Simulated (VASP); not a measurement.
# Sn2Pt (Fm-3m) in VASP: vibrations by perturbation theory with LDA

Aim: the vibrations by perturbation theory of Sn2Pt with LDA.

Program: VASP 6.6.1. These are calculated values, not measurements. Logs are shortened: lines on timing, memory, paths and dates and some standing lists are left out, and cuts for length are marked.

## Step 1: The cell of the first run

It takes space group Fm-3m (No. 225, cubic). The conventional cell has a = 6.408 Å, b = 6.408 Å, c = 6.408 Å, α = 90.00°, β = 90.00°, γ = 90.00°. Sn (site symmetry -43m) has 4 Pt at 2.77 Å and 6 Sn at 3.20 Å within 3.7 Å. Within 3.7 Å of Pt (site symmetry m-3m) lie 8 Sn at 2.77 Å.

## Step 2: Vibrations by perturbation theory, LDA

Contents of INCAR:

```
PREC     = Accurate       # precision mode
ENCUT    = 500            # plane-wave cutoff, eV
EDIFF    = 1E-8           # SCF threshold, eV
ISMEAR   = -1             # smearing method
SIGMA    = 0.15           # smearing width, eV
LREAL    = F              # projectors in reciprocal space
LASPH    = T              # aspherical terms in the spheres
NELM     = 120            # most SCF steps
ALGO     = Normal         # electronic algorithm
ISIF     = 2              # what is computed and relaxed
LWAVE    = F              # write WAVECAR
LCHARG   = T              # write CHGCAR
NBANDS   = 26             # bands
IBRION   = 8              # ionic algorithm
NSW      = 1              # ionic steps
GGA_COMPAT= F
```

Contents of KPOINTS:

```
regular mesh
0
Gamma
  12 12 12
```

Contents of POSCAR:

```
Sn2Pt
1.0
    0.0000000000      3.2040801406      3.2040801406
    3.2040801406      0.0000000000      3.2040801406
    3.2040801406      3.2040801406      0.0000000000
Sn Pt
2 1
Direct
    0.2500000000      0.2500000000      0.2500000000
    0.7500000000      0.7500000000      0.7500000000
    0.0000000000      0.0000000000      0.0000000000
```

Potentials or basis: VASP PAW LDA potentials, release 64 (Sn_d, Pt).

Started as:

```
> cat potpaw_LDA.64/Sn_d/POTCAR potpaw_LDA.64/Pt/POTCAR > POTCAR
> mpirun -np 1 vasp_std > vasp.out
```

OUTCAR:

```text
PREC = Accurate
   ENCUT = 500
   EDIFF = 1E-8
   ISMEAR = -1
   LREAL = F
   LASPH = T
   NELM = 120
   ISIF = 2
   IBRION = 8
   NSW = 1

 ion  position               nearest neighbor table
   1  0.250  0.250  0.250-   3 2.77   3 2.77   3 2.77   3 2.77   2 3.20   2 3.20   2 3.20   2 3.20
                             2 3.20   2 3.20
   2  0.750  0.750  0.750-   3 2.77   3 2.77   3 2.77   3 2.77   1 3.20   1 3.20   1 3.20   1 3.20
                             1 3.20   1 3.20
   3  0.000  0.000  0.000-   2 2.77   2 2.77   2 2.77   1 2.77   2 2.77   1 2.77   1 2.77   1 2.77

  LATTYP: Found a face centered cubic cell.
 ALAT       =     6.4081602812

  Lattice vectors:

 A1 = (   0.0000000000,   3.2040801406,   3.2040801406)
 A2 = (   3.2040801406,   0.0000000000,   3.2040801406)
 A3 = (   3.2040801406,   3.2040801406,   0.0000000000)

Analysis of symmetry for initial positions (statically):
=====================================================================
 Subroutine PRICEL returns:
 Original cell was already a primitive cell.

 Routine SETGRP: Setting up the symmetry group for a
 face centered cubic supercell.

 Subroutine GETGRP returns: Found 48 space group operations
 (whereof 48 operations were pure point group operations)
 out of a pool of 48 trial point group operations.

The static configuration has the point symmetry O_h .

Analysis of symmetry for dynamics (positions and initial velocities):
=====================================================================
 Subroutine PRICEL returns:
 Original cell was already a primitive cell.

 Routine SETGRP: Setting up the symmetry group for a
 face centered cubic supercell.

 Subroutine GETGRP returns: Found 48 space group operations
 (whereof 48 operations were pure point group operations)
 out of a pool of 48 trial point group operations.

The dynamic configuration has the point symmetry O_h .

 Subroutine INISYM returns: Found 48 space group operations
 (whereof 48 operations are pure point group operations),
[... 869 lines left out ...]
     3.204080141  0.000000000  3.204080141     0.156051028 -0.156051028  0.156051028
     3.204080141  3.204080141  0.000000000     0.156051028  0.156051028 -0.156051028

 POSITION                                       TOTAL-FORCE (eV/Angst)
 -----------------------------------------------------------------------------------
      1.60204      1.60204      1.60204         0.000000      0.000000      0.000000
      4.80612      4.80612      4.80612        -0.000000     -0.000000     -0.000000
      0.00000      0.00000      0.00000        -0.000000      0.000000     -0.000000
 -----------------------------------------------------------------------------------
    total drift:                                0.000000      0.000000      0.000000

  FREE ENERGIE OF THE ION-ELECTRON SYSTEM (eV)
  ---------------------------------------------------
  free  energy   TOTEN  =       -17.9236344593 eV

  energy  without entropy=      -17.8405316665  energy(sigma->0) =      -17.88208306

[... ionic steps 2 to 9 ...]

--------------------------------------- Ionic step       10  -------------------------------------------

 Free energy of the ion-electron system (eV)
  ---------------------------------------------------
  ---------------------------------------------------
  free energy    TOTEN  =        -0.25941503 eV

  energy without entropy =       -0.25941503

------------------------ aborting loop because EDIFF is reached ----------------------------------------

 INTERNAL STRAIN TENSOR  FOR ION    3  DIRECTION 1   (eV/Angst):
 -----------------------------------------------------------------------------
    -0.01247  0.00000 -0.00000
    -0.00000  0.01644  0.00000
     0.00000  0.00000  0.01644

 INTERNAL STRAIN TENSOR FOR ION    3 for displacements in x,y,z  (eV/Angst):
          X           Y           Z          XY          YZ          ZX
  --------------------------------------------------------------------------------
  x     0.00000     0.00000     0.00000     0.00000     0.00000     0.00000
  y     0.00000     0.00000     0.00000     0.00000     0.00000     0.00000
  z     0.00000     0.00000     0.00000     0.00000     0.00000     0.00000

 SECOND DERIVATIVES (NOT SYMMETRIZED)
 ------------------------------------
               1X          1Y          1Z          2X          2Y          2Z          3X          3Y          3Z
  1X    -6.466607    0.000000    0.000000    2.885480    0.000000    0.000000    3.581127    0.000000    0.000000
  1Y     0.000000   -6.466607    0.000000    0.000000    2.885480    0.000000    0.000000    3.581127    0.000000
  1Z     0.000000    0.000000   -6.466607    0.000000    0.000000    2.885480    0.000000    0.000000    3.581127
  2X     2.885480    0.000000    0.000000   -6.466607    0.000000    0.000000    3.581127    0.000000    0.000000
  2Y     0.000000    2.885480    0.000000    0.000000   -6.466607    0.000000    0.000000    3.581127    0.000000
  2Z     0.000000    0.000000    2.885480    0.000000    0.000000   -6.466607    0.000000    0.000000    3.581127
  3X     3.575113    0.000000    0.000000    3.575113    0.000000    0.000000   -7.150225    0.000000    0.000000
  3Y     0.000000    3.575113    0.000000    0.000000    3.575113    0.000000    0.000000   -7.150225    0.000000
  3Z     0.000000    0.000000    3.575113    0.000000    0.000000    3.575113    0.000000    0.000000   -7.150225

 Eigenvectors and eigenvalues of the dynamical matrix
 ----------------------------------------------------

   1 f  =    4.387947 THz    27.570283 2PiTHz  146.366149 cm-1    18.147081 meV
             X         Y         Z           dx          dy          dz
      1.602040  1.602040  1.602040     0.698999   -0.106775    0.000000
      4.806120  4.806120  4.806120    -0.698999    0.106775   -0.000000
      0.000000  0.000000  0.000000    -0.000000    0.000000    0.000000
[... 43 lines left out ...]
   9 f/i=    0.001690 THz     0.010619 2PiTHz    0.056373 cm-1     0.006989 meV
             X         Y         Z           dx          dy          dz
      1.602040  1.602040  1.602040     0.014358    0.522887   -0.025475
      4.806120  4.806120  4.806120     0.014358    0.522887   -0.025475
      0.000000  0.000000  0.000000     0.018422    0.670866   -0.032685

--------------------------------------------------------------------------------------------------------

 ELASTIC MODULI CONTR FROM IONIC RELAXATION (kBar)
 Direction    XX          YY          ZZ          XY          YZ          ZX
 --------------------------------------------------------------------------------
 XX          -0.0000     -0.0000     -0.0000      0.0000      0.0000     -0.0000
 YY          -0.0000     -0.0000     -0.0000      0.0000      0.0000     -0.0000
 ZZ          -0.0000     -0.0000     -0.0000      0.0000      0.0000     -0.0000
 XY           0.0000      0.0000      0.0000   -205.4885      0.0000      0.0000
 YZ           0.0000      0.0000      0.0000      0.0000   -205.4885      0.0000
 ZX          -0.0000     -0.0000     -0.0000      0.0000      0.0000   -205.4885
 --------------------------------------------------------------------------------
```

stdout:

```text
POSCAR found type information on POSCAR SnPt
 POSCAR found :  2 types and       3 ions
 scaLAPACK will be used
 LDA part: xc-table for (Slater(with rela. corr.)+CA(PZ))
 , standard interpolation
 POSCAR, INCAR and KPOINTS ok, starting setup
 FFT: planning ... GRIDC
 FFT: planning ... GRID_SOFT
 FFT: planning ... GRID
 WAVECAR not read
 entering main loop
 Linear response reoptimize wavefunctions to high precision
 Linear response DOF=           2
 Linear response progress:
 first order change of Fermi-energy   0.70500E-05
 force on displaced ion       1 direction 1 :  -6.467  -0.000  -0.000
 Linear response progress:
 first order change of Fermi-energy  -0.95773E-04
 force on displaced ion       3 direction 1 :  -7.150   0.000   0.000
 Linear response finished
```

Run time: 29 min. Hardware: 1 thread of Oxide Virtual Turin-like, shared host; peak memory 0.9 GiB.

What came out:

```
Highest phonon frequency at Γ : 146 cm⁻¹
```

Phonon frequencies in cm⁻¹ (negative: imaginary):
```
              q point                    frequencies
(0.000, 0.000, 0.000)  0 0 0 135 135 135 146 146 146
```

Caveat: spin-orbit coupling is left out, which moves the levels of the heavy elements.
